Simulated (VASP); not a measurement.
The system is Rh.

```xyz
1
Lattice="0.0000 1.8760 1.8760 1.8760 0.0000 1.8760 1.8760 1.8760 0.0000" Properties=species:S:1:pos:R:3 pbc="T T T"
Rh    0.0000    0.0000    0.0000
```

Base run:

```yaml
Program: VASP 6.6.1
Functional: PBE
Potentials_or_basis: VASP PAW PBE potentials, release 64 (Rh_pv)
Cutoff: 520 eV
k_mesh: 22 × 22 × 22
Occupations: gaussian, width 0.15 eV
Spin: collinear spin, ferromagnetic start
Starting_moments: "[0.5] μB"
Fixed_moment: 0.5 μB
```

Its results: pressure 20.9 GPa; site moments Rh +0.49 μB.

**Question.** The run is repeated on the same cell with these changes: fixed moment from 0.5 μB to 0.75 μB; moments at the start from [0.5] to [0.75]. What comes out?

**Answer.** Pressure 23.6 GPa; site moments Rh +0.74 μB.

Caveats: the cell stands under pressure; the total moment is fixed, so each spin has its own Fermi level and the state may be an excited one.

Of two timed runs behind this (PBE single point), the shorter needed 63 s of wall time and the longer 65 s, on one MPI rank of AMD EPYC 9R45 (Zen 5). Launch command: `mpirun -np 1 vasp_std > vasp.out`. The hosts were shared with other jobs, which can slow a run.
